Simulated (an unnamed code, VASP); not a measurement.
# One calculation of Ir, two programs

File INCAR:

```
SYSTEM = Ir
PREC     = Accurate       ! precision mode
ENCUT    = 520            ! plane-wave cutoff, eV
EDIFF    = 1E-7           ! SCF threshold, eV
ISMEAR   = 0              ! smearing method
SIGMA    = 0.05           ! smearing width, eV
LREAL    = .FALSE.        ! projectors in reciprocal space
LASPH    = .TRUE.         ! aspherical terms in the spheres
NELM     = 60             ! most SCF steps
ALGO     = Normal         ! electronic algorithm
ISIF     = 2              ! what is computed and relaxed
LWAVE    = .FALSE.        ! write WAVECAR
LCHARG   = .FALSE.        ! write CHGCAR
NBANDS   = 16             ! bands
```

The input KPOINTS:

```
Automatic mesh
0
G
  3 13 4
  0 0 0
```

File POSCAR:

```
Ir
1.0
   12.5564782047      0.0000000000      0.0000000000
    0.0000000000      2.2914679731      0.0000000000
    0.0000000000      0.0000000000      7.3799152167
Ir
2
Direct
    0.2500000000      0.0000000000      0.1639880000
    0.7500000000      0.0000000000      0.8360120000
```

Input for the unnamed code:

```yaml
crystal:
  lattice:
    - [12.556478204691093, 0.0, 0.0]
    - [0.0, 2.291467973137249, 0.0]
    - [0.0, 0.0, 7.379915216652856]
  atoms:
    - { symbol: Ir, position: [0.25, 0.0, 0.163988] }
    - { symbol: Ir, position: [0.75, 0.0, 0.836012] }
basis:
  ecutwfc: 450.0
kpoints:
  mp_grid:
    grid: [3, 13, 4]
hamiltonian:
  xc: lda
  pseudopotentials:
    kind: paw
scf:
  occupations:
    method: gaussian
    width: 0.05
output:
  stress: true
```

Alike in both runs: task single point; functional LDA; k mesh 3 × 13 × 4; occupations gaussian, width 0.05 eV; no spin polarisation.

|  | VASP | unnamed code |
| --- | --- | --- |
| version | VASP 6.6.1 | unnamed code |
| potentials or method | VASP PAW LDA potentials, release 64 (Ir), cutoff 520 eV | plane waves, PAW |
| valence electrons in the cell | 18 | 34 |

```csv
,VASP,unnamed code,unnamed code less VASP
pressure (GPa),-1.6,-1.7,-0.13
"traceless stress, the component that is largest in VASP (GPa)",-3.17,-3.44,-0.273
```

LDA's correlation is that of Perdew and Zunger in VASP and of Perdew and Wang (1992) in the unnamed code. VASP's potentials hold 18 valence electrons a cell and the unnamed code's 34, so a difference there can come from the potentials and not from the codes.

Neither program's run includes spin-orbit coupling.
